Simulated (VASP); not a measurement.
# ZrAl3B3N (P4/mmm) in VASP: a series of runs, part 2 of 2

VASP 6.6.1. Earlier steps stand in the parts before.

## (4) Relaxation of cell and atoms, PBE

This run uses another cell than the first one, of 13.50 Å³/atom.

The input, INCAR:

```
SYSTEM = ZrAl3B3N
ALGO = Normal ; EDIFF = 1E-6
EDIFFG = -0.08 ; ENCUT = 600
GGA = PE ; IBRION = 2
ISIF = 3 ; ISMEAR = 0
LASPH = .TRUE. ; LCHARG = .FALSE.
LREAL = .FALSE. ; LWAVE = .FALSE.
NELM = 80 ; NSW = 36
PREC = Accurate ; SIGMA = 0.15
```

The input, KPOINTS:

```
k-points
0
G
  3 3 2
  0 0 0
```

The input, POSCAR:

```
ZrAl3B3N
1.0
    3.8646248400      0.0000000000      0.0000000000
    0.0000000000      3.8646248400      0.0000000000
    0.0000000000      0.0000000000      7.2326307000
Zr Al B N
1 3 3 1
Direct
    0.0000000000      0.0000000000      0.0000000000
    0.5000000000      0.5000000000      0.7636202600
    0.5000000000      0.5000000000      0.2363797400
    0.0000000000      0.0000000000      0.5000000000
    0.0000000000      0.5000000000      0.0000000000
    0.5000000000      0.0000000000      0.0000000000
    0.5000000000      0.5000000000      0.5000000000
    0.5000000000      0.5000000000      0.0000000000
```

Potentials or basis: VASP PAW PBE potentials, release 64 (Zr_sv, Al, B, N).

Started as:

```
> cat potpaw_PBE.64/Zr_sv/POTCAR potpaw_PBE.64/Al/POTCAR potpaw_PBE.64/B/POTCAR potpaw_PBE.64/N/POTCAR > POTCAR
> mpirun -np 1 vasp_std > vasp.out
```

OUTCAR:

```text
SYSTEM = ZrAl3B3N
   EDIFF = 1E-6
   EDIFFG = -0.08
   ENCUT = 600
   GGA = PE
   IBRION = 2
   ISIF = 3
   ISMEAR = 0
   LASPH = .TRUE.
   LREAL = .FALSE.
   NELM = 80
   NSW = 36
   PREC = Accurate

 ion  position               nearest neighbor table
   1  0.000  0.000  0.000-   5 1.93   6 1.93   5 1.93   6 1.93   8 2.73   8 2.73   8 2.73   8 2.73
                             2 3.22   2 3.22   3 3.22   2 3.22   3 3.22   2 3.22   3 3.22   3 3.22
   2  0.500  0.500  0.764-   8 1.71   7 1.91   5 2.58   6 2.58   6 2.58   5 2.58   1 3.22   1 3.22
                             1 3.22   1 3.22   4 3.33   4 3.33   4 3.33   4 3.33
   3  0.500  0.500  0.236-   8 1.71   7 1.91   5 2.58   6 2.58   6 2.58   5 2.58   1 3.22   1 3.22
                             1 3.22   1 3.22   4 3.33   4 3.33   4 3.33   4 3.33
   4  0.000  0.000  0.500-   7 2.73   7 2.73   7 2.73   7 2.73   3 3.33   3 3.33   2 3.33   3 3.33
                             2 3.33   2 3.33   3 3.33   2 3.33   1 3.62   1 3.62
   5  0.000  0.500  0.000-   1 1.93   8 1.93   1 1.93   8 1.93   3 2.58   2 2.58   3 2.58   2 2.58

   6  0.500  0.000  0.000-   1 1.93   8 1.93   8 1.93   1 1.93   2 2.58   3 2.58   3 2.58   2 2.58

   7  0.500  0.500  0.500-   2 1.91   3 1.91   4 2.73   4 2.73   4 2.73   4 2.73
   8  0.500  0.500  0.000-   2 1.71   3 1.71   5 1.93   6 1.93   6 1.93   5 1.93   1 2.73   1 2.73
                             1 2.73   1 2.73

  LATTYP: Found a simple tetragonal cell.
 ALAT       =     3.8646248400
 C/A-ratio  =     1.8714961994

  Lattice vectors:

 A1 = (   3.8646248400,   0.0000000000,   0.0000000000)
 A2 = (   0.0000000000,   3.8646248400,   0.0000000000)
 A3 = (   0.0000000000,   0.0000000000,   7.2326307000)

Analysis of symmetry for initial positions (statically):
=====================================================================
 Subroutine PRICEL returns:
 Original cell was already a primitive cell.

 Routine SETGRP: Setting up the symmetry group for a
 simple tetragonal supercell.

 Subroutine GETGRP returns: Found 16 space group operations
 (whereof 16 operations were pure point group operations)
 out of a pool of 16 trial point group operations.

The static configuration has the point symmetry D_4h.

Analysis of symmetry for dynamics (positions and initial velocities):
=====================================================================
 Subroutine PRICEL returns:
 Original cell was already a primitive cell.

 Routine SETGRP: Setting up the symmetry group for a
 simple tetragonal supercell.

 Subroutine GETGRP returns: Found 16 space group operations
 (whereof 16 operations were pure point group operations)
 out of a pool of 16 trial point group operations.

The dynamic configuration has the point symmetry D_4h.

 Subroutine INISYM returns: Found 16 space group operations
 (whereof 16 operations are pure point group operations),
 and found     1 'primitive' translations

----------------------------------------------------------------------------------------

                                     Primitive cell

  volume of cell :     108.0217

  direct lattice vectors                    reciprocal lattice vectors
     3.864624840  0.000000000  0.000000000     0.258757329  0.000000000  0.000000000
     0.000000000  3.864624840  0.000000000     0.000000000  0.258757329  0.000000000
     0.000000000  0.000000000  7.232630700     0.000000000  0.000000000  0.138262278

  length of vectors
     3.864624840  3.864624840  7.232630700     0.258757329  0.258757329  0.138262278

  position of ions in fractional coordinates (direct lattice)
     0.000000000  0.000000000  0.000000000
     0.500000000  0.500000000  0.763620260
     0.500000000  0.500000000  0.236379740
     0.000000000  0.000000000  0.500000000
     0.000000000  0.500000000  0.000000000
     0.500000000  0.000000000  0.000000000
     0.500000000  0.500000000  0.500000000
     0.500000000  0.500000000  0.000000000

  ion indices of the primitive-cell ions
   primitive index   ion index
                 1           1
                 2           2
                 3           3
                 4           4
                 5           5
                 6           6
                 7           7
                 8           8

----------------------------------------------------------------------------------------

 KPOINTS: k-points

Automatic generation of k-mesh.
 Grid dimensions read from file:
 generate k-points for:    3    3    2

 Generating k-lattice:

  Cartesian coordinates                     Fractional coordinates (reciprocal lattice)
     0.086252443  0.000000000  0.000000000     0.333333333  0.000000000  0.000000000
     0.000000000  0.086252443  0.000000000     0.000000000  0.333333333  0.000000000
     0.000000000  0.000000000  0.069131139     0.000000000  0.000000000  0.500000000

  Length of vectors
     0.086252443  0.086252443  0.069131139

  Shift w.r.t. Gamma in fractional coordinates (k-lattice)
     0.000000000  0.000000000  0.000000000

 Subroutine IBZKPT returns following result:
 ===========================================

 Found      6 irreducible k-points:

 Following reciprocal coordinates:
            Coordinates               Weight
  0.000000  0.000000  0.000000      1.000000
  0.333333  0.000000  0.000000      4.000000
  0.333333  0.333333  0.000000      4.000000
  0.000000  0.000000  0.500000      1.000000
  0.333333  0.000000  0.500000      4.000000
  0.333333  0.333333  0.500000      4.000000
   k-points           NKPTS =      6   k-points in BZ     NKDIM =      6   number of bands    NBANDS=     22
   number of dos      NEDOS =    301   number of ions     NIONS =      8
   total plane-waves  NPLWV =  61440
   dimension x,y,z NGX =    32 NGY =   32 NGZ =   60
   dimension x,y,z NGXF=    64 NGYF=   64 NGZF=  120
   ions per type =               1   3   3   1
   NGX,Y,Z   is equivalent  to a cutoff of  13.77, 13.77, 13.79 a.u.
   NGXF,Y,Z  is equivalent  to a cutoff of  27.53, 27.53, 27.58 a.u.
 SYSTEM =  ZrAl3B3N
   PREC   = accura    normal or accurate (medium, high low for compatibility)
   ISTART =      0    job   : 0-new  1-cont  2-samecut
   ICHARG =      2    charge: 1-file 2-atom 10-const
   ISPIN  =      1    spin polarized calculation?
   LNONCOLLINEAR =      F non collinear calculations
   LSORBIT =      F    spin-orbit coupling
   LASPH  =      T    aspherical Exc in radial PAW
   ENCUT  =  600.0 eV  44.10 Ry    6.64 a.u.   7.72  7.72 14.45*2*pi/ulx,y,z
   NELM   =     80;   NELMIN=  2; NELMDL= -5     # of ELM steps
   EDIFF  = 0.1E-05   stopping-criterion for ELM
   LREAL  =      F    real-space projection
   EDIFFG = -.8E-01   stopping-criterion for IOM
   NSW    =     36    number of steps for IOM
   IBRION =      2    ionic relax: 0-MD 1-quasi-New 2-CG
   NFREE  =      1    steps in history (QN), initial steepest desc. (CG)
   ISIF   =      3    stress and relaxation
   ISYM   =      2    0-nonsym 1-usesym 2-fastsym
   POTIM  = 0.5000    time-step for ionic-motion
   TEBEG  =    0.0;   TEEND  =   0.0 temperature during run
   PSTRESS=    0.0 pullay stress
   NELECT =      35.0000    total number of electrons
   NUPDOWN=      -1.0000    fix difference up-down
   EMIN   =  10.00;   EMAX   =-10.00  energy-range for DOS
   EFERMI =   0.00;   METHOD = LEGACY
   ISMEAR =     0;   SIGMA  =   0.15  broadening in eV -4-tet -1-fermi 0-gaus
   EFERMI_NEDOS =   21; number of points for ismear=-14 and -15
   IALGO  =     38    algorithm
   IMIX   =      4    mixing-type and parameters
     AMIX     =   0.40;   BMIX     =  1.00
     AMIX_MAG =   1.60;   BMIX_MAG =  1.00
  volume/ion in A,a.u.               =      13.50        91.12
  Fermi-wavevector in a.u.,A,eV,Ry     =   1.124416  2.124839 17.202014  1.264312
  Thomas-Fermi vector in A             =   2.261088
   LORBIT       =      0    0 simple, 1 ext, 2 COOP (PROOUT), +10 PAW based schemes
   GGA     = PE    functional components
   LHFCALC =     F    Hartree Fock is set to
   AEXX    =    0.0000 exact exchange contribution
   IVDW    =     0    specifies the selected vdW correction
   LEPSILON=     F    determine dielectric tensor
   LRPA    =     F    only Hartree local field effects (RPA)
 conjugate gradient relaxation of ions
 non-spin polarized calculation
 Gauss-broadening in eV      SIGMA  =   0.15
  energy-cutoff  :      600.00
  volume of cell :      108.02
 maximum number of plane-waves:      3629
 NGX is ok and might be reduce to    32

--------------------------------------- Ionic step        1  -------------------------------------------

 number of electron      34.9999998 magnetization

 Free energy of the ion-electron system (eV)
  ---------------------------------------------------
  ext. energy  EPLUGINS =         0.00000000
  ---------------------------------------------------
  free energy    TOTEN  =       -34.95437866 eV

  energy without entropy =      -34.84421966  energy(sigma->0) =      -34.89929916

 E-fermi :   6.8646     XC(G=0): -10.3970

 val. band max:        6.8552829262   @ k =   0.3333   0.3333   0.5000
 cond. band min:       6.8665650128   @ k =   0.0000   0.0000   0.5000
 fundamental gap:      0.0112820866
 Fermi energy:         6.8645995825
[... 514 lines left out ...]
--------------------------------------- Ionic step        6  -------------------------------------------

 number of electron      35.0000002 magnetization

 Free energy of the ion-electron system (eV)
  ---------------------------------------------------
  ext. energy  EPLUGINS =         0.00000000
  ---------------------------------------------------
  free energy    TOTEN  =       -38.24503806 eV

  energy without entropy =      -38.17479557  energy(sigma->0) =      -38.20991682

 E-fermi :   4.0240     XC(G=0):  -9.2586

 val. band max:        4.0229619084   @ k =   0.3333   0.3333   0.5000
 cond. band min:       4.1017776378   @ k =   0.3333   0.0000   0.0000
 fundamental gap:      0.0788157294
 Fermi energy:         4.0239617081
[... 183 lines left out ...]
  FREE ENERGIE OF THE ION-ELECTRON SYSTEM (eV)
  ---------------------------------------------------
  free  energy   TOTEN  =       -38.2450380640 eV

  energy  without entropy=      -38.1747955748  energy(sigma->0) =      -38.20991682

 reached required accuracy - stopping structural energy minimisation
```

Wall time 82 s (1 thread of Intel Xeon 8481C, shared host); peak memory 0.26 GiB.

What came out:

- Free energy: -38.2450 eV
- Relaxed volume: 18.14 Å³/atom
- Relaxed cell: a = 4.413 Å, b = 4.413 Å, c = 7.451 Å, α = 90.00°, β = 90.00°, γ = 90.00°
- Space group after relaxing (to 0.1 Å): P4/mmm (No. 123)
- Energy gained by relaxing: 411.3 meV/atom
- Ionic steps: 6
- Pressure after relaxing: 0.0 GPa
- Largest force after relaxing: 0.029 eV/Å
- Band gap on the k mesh: zero (an odd number of electrons rules out a gap without spin polarisation)

Forces in eV/Å, atoms in the order of the input:
```
Zr   0.000  0.000  0.000
Al   0.000  0.000  0.029
Al   0.000  0.000 -0.029
Al   0.000  0.000  0.000
B    0.000  0.000  0.000
B    0.000  0.000  0.000
B    0.000  0.000  0.000
N    0.000  0.000  0.000
```

The path:
| step | energy change (eV) | largest force (eV/Å) | pressure (GPa) | volume (Å³) |
| --- | --- | --- | --- | --- |
| 1 | 0.0000 | 1.6902 | 30.77 | 108.02 |
| 2 | -2.7098 | 2.4597 | -5.49 | 153.66 |
| 3 | -2.9428 | 1.9437 | -0.23 | 141.30 |
| 4 | -3.2769 | 0.6148 | 0.68 | 144.80 |
| 5 | -3.2896 | 0.0987 | 0.33 | 144.31 |
| 6 | -3.2907 | 0.0288 | -0.05 | 145.09 |

Final structure:
```
Zr Al B N
1.0
     4.41283    0.00000    0.00000
     0.00000    4.41283    0.00000
     0.00000    0.00000    7.45079
Zr Al B N
1 3 3 1
Direct
  0.00000 0.00000 0.00000
  0.50000 0.50000 0.76372
  0.50000 0.50000 0.23628
  0.00000 0.00000 0.50000
  0.00000 0.50000 0.00000
  0.50000 0.00000 0.00000
  0.50000 0.50000 0.50000
  0.50000 0.50000 0.00000
```

Levels at points of the mesh, in eV from the Fermi level:
| k point | band 15 | band 16 | band 17 | band 18 | band 19 | band 20 |
| --- | --- | --- | --- | --- | --- | --- |
| (0.00, 0.00, 0.00) | -0.40 | -0.13 | 0.61 | 0.69 | 0.69 | 1.04 |
| (0.00, 0.00, 0.50) | -0.72 | -0.08 | 0.25 | 0.95 | 1.11 | 1.43 |

Caveat: the k points lie up to 0.47 Å⁻¹ apart in the final cell, too coarse for converged energies and pressures of a metal; the volume moved by over 15 % at a fixed basis, so the end points are rough; an odd number of electrons without spin polarisation forces a metal; a magnetic or distorted state may lie lower.

## (5) Summary

| cell | gap on the mesh (eV) | pressure (GPa) | relaxed volume (Å³/atom) | largest force (eV/Å) |
| --- | --- | --- | --- | --- |
| relaxed from a = 4.204, b = 4.204, c = 5.822 Å, 8 atoms, atomic positions A | none | 0.2 | 17.11 | 0.04 |
| relaxed from a = 3.607, b = 3.607, c = 7.688 Å, 8 atoms, atomic positions B | none | 0.2 | 20.94 | 0.01 |
| relaxed from a = 3.865, b = 3.865, c = 7.233 Å, 8 atoms, atomic positions C | none | 0.0 | 18.14 | 0.03 |

Alike in all rows: task relaxation of cell and atoms; level PBE; potentials or basis VASP PAW PBE potentials, release 64 (Zr_sv, Al, B, N); no spin polarisation; k mesh 3 × 3 × 2; cutoff (eV) 600; smearing gaussian 0.15 eV.

Caveats: all runs use coarse meshes; the volume moved by over 15 % at a fixed basis, so the end points are rough; an odd number of electrons without spin polarisation forces a metal; a magnetic or distorted state may lie lower; the relaxation stopped at a loose force limit of 0.08 eV/Å, so its end isn't a converged minimum (at least some runs).

Total energies depend on the potentials used, so only differences within one code and one set of settings carry meaning.

The gap in the log of VASP goes by the Fermi energy; the results here count the filled bands.